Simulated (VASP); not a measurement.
# TaAs3Pt2 (Imm2) in VASP: a series of runs, part 2 of 2

VASP 6.6.1. Earlier steps stand in the parts before.

### 3 Single point, r2SCAN+rVV10

This run uses another cell than the first one, of 18.17 Å³/atom.

File POSCAR:

```
TaAs3Pt2
1.0
   -2.5427753136      3.2887304773      3.2585605989
    2.5427753136     -3.2887304773      3.2585605989
    2.5427753136      3.2887304773     -3.2585605989
Ta As Pt
1 3 2
Direct
    0.0181636685      0.0181636685      0.0000000000
    0.6623584079      0.4023538944      0.7399954865
    0.6623584079      0.9223629213      0.2600045135
    0.1412892135      0.6412892135      0.5000000000
    0.5936773581      0.3829151511      0.2107622070
    0.1721529441      0.3829151511      0.7892377930
```

File INCAR.step1:

```
PREC = Accurate ; ENCUT = 520
ISMEAR = -1 ; SIGMA = 0.03
LREAL = False ; LASPH = True
NELM = 60 ; NBANDS = 32
GGA = PE ; ALGO = Normal
EDIFF = 1E-4 ; LWAVE = True
LCHARG = False
```

File INCAR.step2:

```
PREC = Accurate ; ENCUT = 520
EDIFF = 1E-6 ; ISMEAR = -1
SIGMA = 0.03 ; LREAL = False
LASPH = True ; NELM = 60
ALGO = Normal ; ISIF = 2
LWAVE = False ; LCHARG = False
METAGGA = R2SCAN ; LMIXTAU = True
LUSE_VDW = True ; IVDW_NL = 2
BPARAM = 11.95 ; CPARAM = 0.0093
NBANDS = 32 ; ISTART = 1
```

File KPOINTS:

```
Automatic mesh
0
Gamma
  6 6 6
```

Potentials or basis: VASP PAW PBE potentials, release 64 (Ta_pv, As, Pt).

On the command line:

```bash
cat potpaw_PBE.64/Ta_pv/POTCAR potpaw_PBE.64/As/POTCAR potpaw_PBE.64/Pt/POTCAR > POTCAR
cp INCAR.step1 INCAR
mpirun -np 1 vasp_std > vasp.out
cp INCAR.step2 INCAR
mpirun -np 1 vasp_std > vasp.out
```

OUTCAR:

```text
PREC = Accurate
   ENCUT = 520
   EDIFF = 1E-6
   ISMEAR = -1
   LREAL = False
   LASPH = True
   NELM = 60
   ISIF = 2
   METAGGA = R2SCAN
   IVDW_NL = 2
   BPARAM = 11.95
   ISTART = 1

 ion  position               nearest neighbor table
   1  0.018  0.018  0.000-   4 2.67   4 2.67   2 2.67   3 2.67   6 2.75   5 2.75   5 3.30   6 3.30
                             6 3.30   5 3.30
   2  0.662  0.402  0.740-   3 2.44   5 2.64   6 2.64   3 2.64   1 2.67   6 2.68   5 2.68
   3  0.662  0.922  0.260-   2 2.44   5 2.64   6 2.64   2 2.64   1 2.67   6 2.68   5 2.68
   4  0.141  0.641  0.500-   6 2.54   5 2.54   1 2.67   1 2.67
   5  0.594  0.383  0.211-   4 2.54   3 2.64   2 2.64   2 2.68   3 2.68   1 2.75   6 2.77   1 3.30
                             1 3.30
   6  0.172  0.383  0.789-   4 2.54   3 2.64   2 2.64   2 2.68   3 2.68   1 2.75   5 2.77   1 3.30
                             1 3.30

  LATTYP: Found a body centered orthorhombic cell.
 ALAT       =     5.0855506272
 B/A-ratio  =     1.2814976539
 C/A-ratio  =     1.2933625947

  Lattice vectors:

 A1 = (   2.5427753136,  -3.2887304773,  -3.2585605989)
 A2 = (  -2.5427753136,  -3.2887304773,   3.2585605989)
 A3 = (  -2.5427753136,   3.2887304773,  -3.2585605989)

[... 181 lines left out ...]
  energy without entropy =     -194.30551267  energy(sigma->0) =     -194.31194501

 E-fermi :   7.4852     XC(G=0): -12.3194

 val. band max:        7.4695647392   @ k =  -0.3333   0.1667   0.0000
 cond. band min:       7.4904856891   @ k =  -0.1667   0.1667   0.0000
 fundamental gap:      0.0209209499
 Fermi energy:         7.4851509750

 k-point     1 :       0.0000    0.0000    0.0000
  band No.  band energies     occupation
      1     -29.4788      2.00000
      2     -29.2447      2.00000
      3     -29.1863      2.00000
      4      -7.6807      2.00000
      5      -4.2698      2.00000
      6      -2.6940      2.00000
[... 829 lines left out ...]
     31      11.7362      0.00000
     32      13.1525      0.00000

 [... further k-points ...]
[... 5 lines left out ...]
  --------------------------------------------------------------------------------------
  -------------------------------------------------------------------------------------
  Total        0.5306148      0.5381552      0.5538985      0.0000000      0.0000000      0.0000000
  in kB        7.7995201      7.9103567      8.1417673      0.0000000      0.0000000      0.0000000
  external PRESSURE =       7.9505480 kB  Pullay stress =       0.0000000 kB

 VOLUME and BASIS-vectors are now :
 -----------------------------------------------------------------------------
  energy-cutoff  :      520.00
  volume of cell :      109.00
      direct lattice vectors                 reciprocal lattice vectors
    -2.542775314  3.288730477  3.258560599     0.000000000  0.152034350  0.153441983
     2.542775314 -3.288730477  3.258560599     0.196635541  0.000000000  0.153441983
     2.542775314  3.288730477 -3.258560599     0.196635541  0.152034350  0.000000000

 POSITION                                       TOTAL-FORCE (eV/Angst)
 -----------------------------------------------------------------------------------
      0.00000      0.00000      0.11837         0.000000     -0.000000     -0.023701
      1.22051      3.28873      1.05811         0.014454     -0.000000     -0.014326
      1.32227      0.00000      4.31667        -0.014454     -0.000000     -0.014326
      2.54278      0.00000      0.92080         0.000000     -0.000000      0.037194
      0.00000      1.38628      2.49550        -0.000000      0.013538      0.007580
      2.54278      1.90245     -0.76306         0.000000     -0.013538      0.007580
 -----------------------------------------------------------------------------------
    total drift:                                0.000001      0.000000      0.000201

  FREE ENERGIE OF THE ION-ELECTRON SYSTEM (eV)
  ---------------------------------------------------
  free  energy   TOTEN  =      -194.3183773544 eV

  energy  without entropy=     -194.3055126687  energy(sigma->0) =     -194.31194501
```

OUTCAR.step1:

```text
PREC = Accurate
   ENCUT = 520
   ISMEAR = -1
   LREAL = False
   LASPH = True
   NELM = 60
[... 1079 lines left out ...]
      2.54278      0.00000      0.92080         0.000000      0.000000      0.327204
      0.00000      1.38628      2.49550         0.000000     -0.031767     -0.034990
      2.54278      1.90245     -0.76306         0.000000      0.031767     -0.034990
 -----------------------------------------------------------------------------------
    total drift:                                0.000000     -0.000000     -0.005251

  FREE ENERGIE OF THE ION-ELECTRON SYSTEM (eV)
  ---------------------------------------------------
  free  energy   TOTEN  =       -37.4974490398 eV

  energy  without entropy=      -37.4834765749  energy(sigma->0) =      -37.49046281
```

It took 19 min on 1 thread of Intel Xeon 8259CL, shared host; peak memory 0.6 GiB.

Results:

* Free energy: -194.3184 eV
* Pressure: 0.8 GPa
* Largest force: 0.037 eV/Å
* Band gap on the k mesh: zero (bands 23 and 24 overlap by 1.51 eV)

Forces on the atoms (eV/Å):
```
Ta   0.000  0.000 -0.024
As   0.014  0.000 -0.014
As  -0.014  0.000 -0.014
As   0.000  0.000  0.037
Pt   0.000  0.014  0.008
Pt   0.000 -0.014  0.008
```

Caveat: the PAW data sets were made with another functional, which shifts forces and pressure a little; spin-orbit coupling is left out, which moves the levels of the heavy elements.

The gap in the log of VASP goes by the Fermi energy; the results here count the filled bands.